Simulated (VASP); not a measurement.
# Al4O in VASP: relaxation of the atoms with PBE

Aim: the relaxation of the atoms of Al4O with PBE.

Program: VASP 6.6.1. These are calculated values, not measurements. Logs are shortened: lines on timing, memory, paths and dates and some standing lists are left out, and cuts for length are marked.

## Step 1: The cell of the first run

The cell holds a slab with vacuum, 5 atoms: a = 2.857 Å, b = 4.040 Å, c = 19.743 Å, α = 90.00°, β = 90.00°, γ = 90.00°.

## Step 2: Relaxation of the atoms, PBE

File INCAR:

```
SYSTEM = Al4O
ALGO = Normal
DIPOL = 0.5 0.5 0.349
EDIFF = 1E-7
EDIFFG = -0.025
ENCUT = 520
GGA = PE
GGA_COMPAT = .False.
IBRION = 2
IDIPOL = 3
ISIF = 2
ISMEAR = 0
LASPH = .True.
LCHARG = .False.
LDIPOL = .True.
LREAL = .False.
LWAVE = .False.
NELM = 120
NELMDL = -8
NELMIN = 4
NSW = 36
PREC = Accurate
SIGMA = 0.1
```

File KPOINTS:

```
k-points
0
Gamma
  9 7 1
  0 0 0
```

File POSCAR:

```
Al4O
1.0
    2.8567582919      0.0000000000      0.0000000000
    0.0000000000      4.0400663209      0.0000000000
    0.0000000000      0.0000000000     19.7432786760
Al O
4 1
Selective dynamics
Direct
    0.5000000000      0.5000000000      0.2026005946  F F F
    0.0000000000      0.0000000000      0.2749482108  F F F
    0.5000000000      0.5000000000      0.3495466420  F F F
    0.0000000000      0.0000000000      0.4175232904  F F F
    0.1666666667      0.0000000000      0.4988186449  F F T
```

Potentials or basis: VASP PAW PBE potentials, release 64 (Al, O).

Run with:

```bash
$ cat potpaw_PBE.64/Al/POTCAR potpaw_PBE.64/O/POTCAR > POTCAR
$ mpirun -np 1 vasp_std > vasp.out
```

OUTCAR:

```text
SYSTEM = Al4O
   EDIFF = 1E-7
   EDIFFG = -0.025
   ENCUT = 520
   GGA = PE
   IBRION = 2
   ISIF = 2
   ISMEAR = 0
   LASPH = .True.
   LREAL = .False.
   NELM = 120
   NELMDL = -8
   NELMIN = 4
   NSW = 36
   PREC = Accurate

 ion  position               nearest neighbor table
   1  0.500  0.500  0.203-   2 2.86   2 2.86   2 2.86   2 2.86   3 2.90
   2  0.000  0.000  0.275-   4 2.81   1 2.86   1 2.86   1 2.86   1 2.86   3 2.88   3 2.88   3 2.88
                             3 2.88
   3  0.500  0.500  0.350-   4 2.81   4 2.81   4 2.81   4 2.81   2 2.88   2 2.88   2 2.88   2 2.88
                             1 2.90
   4  0.000  0.000  0.418-   5 1.67   3 2.81   3 2.81   3 2.81   3 2.81   2 2.81
   5  0.167  0.000  0.499-   4 1.67

  LATTYP: Found a simple orthorhombic cell.
 ALAT       =     2.8567582919
 B/A-ratio  =     1.4142135624
 C/A-ratio  =     6.9110777527

  Lattice vectors:

 A1 = (   2.8567582919,   0.0000000000,   0.0000000000)
 A2 = (   0.0000000000,   4.0400663209,   0.0000000000)
 A3 = (   0.0000000000,   0.0000000000,  19.7432786760)

Analysis of symmetry for initial positions (statically):
=====================================================================
 Subroutine PRICEL returns:
 Original cell was already a primitive cell.

 Routine SETGRP: Setting up the symmetry group for a
 simple orthorhombic supercell.

 Subroutine GETGRP returns: Found  2 space group operations
 (whereof  2 operations were pure point group operations)
 out of a pool of  8 trial point group operations.

The static configuration has the point symmetry C_1h.

Analysis of symmetry for dynamics (positions and initial velocities):
=====================================================================
 Subroutine PRICEL returns:
 Original cell was already a primitive cell.

 Routine SETGRP: Setting up the symmetry group for a
 simple orthorhombic supercell.

 Subroutine GETGRP returns: Found  2 space group operations
 (whereof  2 operations were pure point group operations)
 out of a pool of  8 trial point group operations.

The dynamic configuration has the point symmetry C_1h.

Analysis of constrained symmetry for selective dynamics:
=====================================================================
 Subroutine PRICEL returns:
 Original cell was already a primitive cell.

 Routine SETGRP: Setting up the symmetry group for a
 simple orthorhombic supercell.

 Subroutine GETGRP returns: Found  2 space group operations
[... 129 lines left out ...]
   GGA     = PE    functional components
   LHFCALC =     F    Hartree Fock is set to
   AEXX    =    0.0000 exact exchange contribution
   IVDW    =     0    specifies the selected vdW correction
   LEPSILON=     F    determine dielectric tensor
   LRPA    =     F    only Hartree local field effects (RPA)
 conjugate gradient relaxation of ions
 non-spin polarized calculation
 Gauss-broadening in eV      SIGMA  =   0.10
  energy-cutoff  :      520.00
  volume of cell :      227.87
 maximum number of plane-waves:      6163
 NGX is ok and might be reduce to    24
   NGX = 11   NGY = 15   NGZ = 73

--------------------------------------- Ionic step        1  -------------------------------------------

 number of electron      17.9999998 magnetization

 Free energy of the ion-electron system (eV)
  ---------------------------------------------------
  ext. energy  EPLUGINS =         0.00000000
  ---------------------------------------------------
  free energy    TOTEN  =       -19.44506821 eV

  energy without entropy =      -19.43570566  energy(sigma->0) =      -19.44038694

------------------------ aborting loop because EDIFF is reached ----------------------------------------

  FORCE on cell =-STRESS in cart. coord.  units (eV):
  Direction    XX          YY          ZZ          XY          YZ          ZX
  --------------------------------------------------------------------------------------
  -------------------------------------------------------------------------------------
  Total       -1.9239549      0.9300517     -1.6228932      0.0000000      0.0000000      1.4681812
  in kB      -13.5277075      6.5393774    -11.4108831      0.0000000      0.0000000     10.3230728
  external PRESSURE =      -6.1330711 kB  Pullay stress =       0.0000000 kB
[... 65 lines left out ...]
--------------------------------------- Ionic step        3  -------------------------------------------

 number of electron      17.9999998 magnetization

 dipolmoment           0.000000      0.000000      0.346514 electrons x Angstroem

 Free energy of the ion-electron system (eV)
  ---------------------------------------------------
  ext. energy  EPLUGINS =         0.00000000
  ---------------------------------------------------
  free energy    TOTEN  =       -19.45163648 eV

  energy without entropy =      -19.44248316  energy(sigma->0) =      -19.44705982

 E-fermi :  -2.2098     XC(G=0):  -4.3021

 val. band max:       -2.2923890439   @ k =   0.3333   0.2857   0.0000
 cond. band min:      -2.2019266303   @ k =   0.0000   0.4286   0.0000
 fundamental gap:      0.0904624136
 Fermi energy:        -2.2098251446

 k-point     1 :       0.0000    0.0000    0.0000
  band No.  band energies     occupation
      1     -18.5462      2.00000
      2     -12.3017      2.00000
      3      -9.6603      2.00000
      4      -6.1387      2.00000
      5      -4.2757      2.00000
      6      -3.9951      2.00000
      7      -3.1641      2.00000
      8      -2.6580      2.00000
      9      -2.0617      0.03622
     10      -1.7286      0.00000
     11      -1.4541      0.00000
     12       0.2583      0.00000
     13       1.4494      0.00000
[... 292 lines left out ...]
      2      -7.2318      2.00000
      3      -6.0757      2.00000
      4      -5.3971      2.00000
      5      -4.9641      2.00000
      6      -4.4299      2.00000
      7      -4.2229      2.00000
      8      -3.7829      2.00000
      9      -3.0374      2.00000
     10      -2.7448      2.00000
     11      -2.3074      1.83237
     12      -1.2442      0.00000
     13      -0.8697      0.00000

------------------------ aborting loop because EDIFF is reached ----------------------------------------

 vacuum level on the upper side and lower side of the slab       (xc-potential included)         2.624        -2.717

  FORCE on cell =-STRESS in cart. coord.  units (eV):
  Direction    XX          YY          ZZ          XY          YZ          ZX
  --------------------------------------------------------------------------------------
  -------------------------------------------------------------------------------------
  Total       -1.7885610      0.9335787     -0.6469369      0.0000000      0.0000000      1.7835549
  in kB      -12.5757265      6.5641767     -4.5487413      0.0000000      0.0000000     12.5405276
  external PRESSURE =      -3.5200970 kB  Pullay stress =       0.0000000 kB
[... 20 lines left out ...]
  FREE ENERGIE OF THE ION-ELECTRON SYSTEM (eV)
  ---------------------------------------------------
  free  energy   TOTEN  =       -19.4516364841 eV

  energy  without entropy=      -19.4424831573  energy(sigma->0) =      -19.44705982

 reached required accuracy - stopping structural energy minimisation

 vacuum level on the upper side and lower side of the slab         7.135         1.663
```

OSZICAR:

```text
N       E                     dE             d eps       ncg     rms          rms(c)
DAV:   1     0.981817464011E+02    0.98182E+02   -0.61288E+03   520   0.101E+03
DAV:   2    -0.341688078301E+01   -0.10160E+03   -0.96333E+02   762   0.179E+02
DAV:   3    -0.231772389121E+02   -0.19760E+02   -0.18941E+02   723   0.784E+01
[... 59 lines left out ...]
DAV:  10    -0.194516354495E+02   -0.48037E-06   -0.35404E-08   345   0.148E-03    0.360E-04
DAV:  11    -0.194516360888E+02   -0.63931E-06   -0.60987E-08   429   0.145E-03    0.296E-04
DAV:  12    -0.194516362300E+02   -0.14122E-06   -0.98888E-09   385   0.712E-04    0.271E-04
DAV:  13    -0.194516364657E+02   -0.23573E-06   -0.25478E-08   365   0.787E-04    0.137E-04
DAV:  14    -0.194516364841E+02   -0.18421E-07   -0.34029E-09   375   0.441E-04
   3 F= -.19451636E+02 E0= -.19447060E+02  d E =-.656827E-02
```

Run time: 6.6 min. Hardware: 1 thread of Intel Xeon 8259CL, shared host; peak memory 0.35 GiB.

Results:

```
Free energy               : -19.4516 eV
Energy gained by relaxing : 1.3 meV/atom
Ionic steps               : 3
Band gap on the k mesh    : zero (bands 9 and 10 overlap by 0.76 eV)
```

The path:
```
step  energy change (eV)  largest force on free atoms (eV/Å)  pressure (GPa)
   1              0.0000                              0.5924           -0.61
   2             -0.0059                              0.2017           -0.27
   3             -0.0066                              0.0006           -0.35
```

Final structure:
```
CELL_PARAMETERS angstrom
2.85676 0.00000 0.00000
0.00000 4.04007 0.00000
0.00000 0.00000 19.74328
ATOMIC_POSITIONS crystal
Al 0.50000 0.50000 0.20260
Al 0.00000 0.00000 0.27495
Al 0.50000 0.50000 0.34955
Al 0.00000 0.00000 0.41752
O 0.16667 0.00000 0.49772
```

The gap in the log of VASP goes by the Fermi energy; the results here count the filled bands.